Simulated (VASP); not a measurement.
# BiO5: relaxation of cell and atoms with PBE

BiO5:

```
Bi O
1.0
     3.89272    0.00000    0.00000
    -1.94636    3.37120    0.00000
     0.00000    0.00000    5.67650
Bi O
1 5
Direct
  0.66667 0.33333 0.50000
  0.00000 0.00000 0.50000
  0.00000 0.00000 0.00000
  0.66667 0.33333 0.20734
  0.66667 0.33333 0.79266
  0.33333 0.66667 0.00000
```

The cell was generated, and may not be a known phase.

* Program: VASP 6.6.1
* Task: relaxation of cell and atoms
* Functional: PBE
* Potentials or basis: VASP PAW PBE potentials, release 64 (Bi_d, O_h)
* Cutoff: 1340 eV
* k mesh: 5 × 5 × 3
* Occupations: gaussian, width 0.2 eV
* Spin: no spin polarisation
* Dipole correction: no
* Further INCAR settings: ALGO = Normal; EDIFF = 1e-07; IBRION = 2; EDIFFG = -0.08; NSW = 36; ISIF = 3

```yaml
Relaxed_volume: 13.82 Å³/atom
Relaxed_cell: a = 3.963 Å, b = 3.963 Å, c = 6.100 Å, α = 90.00°, β = 90.00°, γ = 120.00°
Space_group_after_relaxing_to_0.1_Å: P-6m2 (No. 187)
Pressure_after_relaxing: 0.0 GPa
Largest_force_after_relaxing: 0.074 eV/Å
Band_gap_on_the_k_mesh: zero (an odd number of electrons rules out a gap without spin polarisation)
```

Forces on the atoms (eV/Å):
```
Bi   0.000  0.000  0.000
O    0.000  0.000  0.000
O    0.000  0.000  0.000
O    0.000  0.000 -0.074
O    0.000  0.000  0.074
O    0.000  0.000  0.000
```

Final structure:
```
Bi O
1.0
     3.96251    0.00000    0.00000
    -1.98125    3.43163    0.00000
     0.00000    0.00000    6.10000
Bi O
1 5
Direct
  0.66667 0.33333 0.50000
  0.00000 0.00000 0.50000
  0.00000 0.00000 0.00000
  0.66667 0.33333 0.10182
  0.66667 0.33333 0.89818
  0.33333 0.66667 0.00000
```

Levels at points of the mesh, in eV from the Fermi level:
```
           k point  band 20  band 21  band 22  band 23  band 24  band 25  band 26  band 27
(0.00, 0.00, 0.00)    -1.68    -0.38    -0.38    -0.37     0.91     0.91     2.04     3.32
```

It took 33 min on 1 thread of Intel(R) Xeon(R) Platinum 8375C CPU @ 2.90GHz (Ice Lake), on a shared host, peak memory 0.49 GiB.

Caveat: the k points lie up to 0.37 Å⁻¹ apart in the final cell, too coarse for converged energies and pressures of a metal; spin-orbit coupling is left out, which moves the levels of the heavy elements; an odd number of electrons without spin polarisation forces a metal; a magnetic or distorted state may lie lower; the relaxation stopped at a loose force limit of 0.08 eV/Å, so its end isn't a converged minimum.
